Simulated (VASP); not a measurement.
# Sb: relaxation of cell and atoms with RPBE

Sb:

```
Sb
1.0
    -1.89413    1.89413    1.89413
     1.89413   -1.89413    1.89413
     1.89413    1.89413   -1.89413
Sb
1
Direct
  0.00000 0.00000 0.00000
```

This isn't the form of Sb at room conditions, which is rhombohedral.

```
Program                : VASP 6.6.1
Task                   : relaxation of cell and atoms
Functional             : RPBE
Potentials or basis    : VASP PAW PBE potentials, release 64 (Sb)
Cutoff                 : 500 eV
k mesh                 : 12 × 12 × 12
Occupations            : fermi-dirac, width 0.1 eV
Spin                   : no spin polarisation
Dipole correction      : no
Further INCAR settings : ALGO = Normal; EDIFF = 1e-07; IBRION = 2; EDIFFG = -0.01; NSW = 80; ISIF = 3
```

```yaml
Relaxed_volume: 27.76 Å³/atom
Relaxed_cell: a = 3.304 Å, b = 3.304 Å, c = 3.304 Å, α = 109.47°, β = 109.47°, γ = 109.47°
Space_group_after_relaxing_to_0.1_Å: Im-3m (No. 229)
Energy_gained_by_relaxing: 2.3 meV/atom
Ionic_steps: 3
Pressure_after_relaxing: 0.0 GPa
Band_gap_on_the_k_mesh: zero (an odd number of electrons rules out a gap without spin polarisation)
```

Step by step:
```tsv
step	energy change (eV)	largest force (eV/Å)	pressure (GPa)	volume (Å³)
1	0.0000	0.0000	1.28	27.18
2	-0.0018	0.0000	-0.56	28.04
3	-0.0023	0.0000	0.01	27.76
```

Final structure:
```yaml
crystal:
  lattice:
    - [-1.90754, 1.90754, 1.90754]
    - [1.90754, -1.90754, 1.90754]
    - [1.90754, 1.90754, -1.90754]
  atoms:
    - { symbol: Sb, position: [0.00000, 0.00000, 0.00000] }
```

Levels at points of the mesh, in eV from the Fermi level:
| k point | band 1 | band 2 | band 3 | band 4 | band 5 | band 6 |
| --- | --- | --- | --- | --- | --- | --- |
| (0.00, 0.00, 0.00) | -12.61 | 5.27 | 5.27 | 5.27 | 10.37 | 10.37 |
| (0.50, 0.00, 0.00) | -8.75 | -5.42 | 1.62 | 3.64 | 6.28 | 6.83 |
| (0.50, 0.50, 0.50) | -5.70 | -1.94 | -1.94 | -1.94 | 2.99 | 2.99 |

Wall time 14 s on 1 thread of Intel Xeon 8481C (shared host), peak memory 0.15 GiB.

Caveat: the PAW data sets were made with another functional, which shifts forces and pressure a little; spin-orbit coupling is left out, which moves the levels of the heavy elements; an odd number of electrons without spin polarisation forces a metal; a magnetic or distorted state may lie lower.
